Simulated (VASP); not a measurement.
Input of a VASP 6.6.1 run:

INCAR

```
ALGO     = Normal         # electronic algorithm
DIPOL    = 0.5 0.5 0.500
EDIFF    = 1E-6           # SCF threshold, eV
ENCUT    = 400            # plane-wave cutoff, eV
GGA      = PE             # functional
GGA_COMPAT= F            
IDIPOL   = 3            
ISIF     = 2              # what is computed and relaxed
ISMEAR   = 0              # smearing method
IVDW     = 12             # dispersion correction
LASPH    = T              # aspherical terms in the spheres
LCHARG   = T              # write CHGCAR
LDIPOL   = T            
LELF     = T              # ELF
LREAL    = F              # projectors in reciprocal space
LVACPOTAV= T            
LVHAR    = T            
LWAVE    = F              # write WAVECAR
NBANDS   = 16             # bands
NELM     = 120            # most SCF steps
NELMDL   = -8           
PREC     = Accurate       # precision mode
SIGMA    = 0.02           # smearing width, eV
```

Contents of KPOINTS:

```
k-points
0
Gamma
  6 6 1
```

File POSCAR:

```
InSb
1.0
    4.6445697821      0.0000000000      0.0000000000
   -2.3222848911      4.0223154210      0.0000000000
    0.0000000000      0.0000000000     28.0000000000
In Sb
1 1
Direct
    0.3333333333      0.6666666667      0.5139346347
    0.6666666667      0.3333333333      0.4860653653
```

Potentials or basis: VASP PAW PBE potentials, release 64 (In_d, Sb).

Command:

```bash
$ cat potpaw_PBE.64/In_d/POTCAR potpaw_PBE.64/Sb/POTCAR > POTCAR
$ mpirun -np 1 vasp_std > vasp.out
```

Question: Estimate the dispersion energy per atom.

Answer: -0.141 eV.

Question: Predict the band gap on the k mesh.

Answer: 0.75 eV, direct.

Forces in eV/Å, atoms in the order of the input:
```
In   0.000  0.000  0.003
Sb   0.000  0.000 -0.003
```

Caveat: spin-orbit coupling is left out, which moves the levels of the heavy elements.

Timing: the PBE+D3(BJ) single point behind this (2 atoms in its input) took 3 min of wall time on one MPI rank of Intel Xeon 8259CL. The host was shared with other jobs.
